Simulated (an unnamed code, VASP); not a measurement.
## Two plane-wave programs on TaN

```
CELL_PARAMETERS angstrom
-0.26011 2.08464 2.08464
2.08464 -0.26011 2.08464
2.08464 2.08464 -0.26011
ATOMIC_POSITIONS crystal
Ta 0.50000 0.50000 0.50000
N 0.00000 0.00000 0.00000
```

Alike in both runs: task single point; functional PBEsol; k mesh 20 × 20 × 20; occupations gaussian, width 0.15 eV; no spin polarisation.

|  | VASP | unnamed code |
| --- | --- | --- |
| version | VASP 6.6.1 | unnamed code |
| potentials or method | VASP PAW PBE potentials, release 64 (Ta_sv_GW, N) | scalar-relativistic, plane waves, PAW |
| plane-wave cutoff (eV) | 700 | 520 |
| valence electrons in the cell | 18 | 18 |

```csv
,VASP,unnamed code,unnamed code less VASP
gap on the k mesh at the Fermi level (eV),none,none,-
pressure (GPa),-7.8,-8.0,-0.14
"traceless stress, the component that is largest in VASP (GPa)",10.68,10.76,+0.075
```

VASP's potentials were made for PBE, not for PBEsol, and the unnamed code warns of the same on its side. A gap of «none» marks a metal or a gap that the smearing closes.

Neither program's run includes spin-orbit coupling.

How long it took:

|  | VASP | unnamed code |
| --- | --- | --- |
| wall time | not given | 5 s |
| run on | 1 core | 1 thread |
| processor | Intel Xeon 6975P-C (Granite Rapids) | AMD EPYC 9R45 (Zen 5) |
| launch command | `mpirun -np 1 vasp_std > vasp.out` | `dft run input.yaml --threads 1 --pin off --max-ram 2048MiB --backend cpu --events-out ev --progress --plain --runs-dir out` |

Each time is that of a single run on a shared host, so it is rough. A run may also have computed things that aren't shown. The unnamed code was a development build. These times show the scale of the cost.
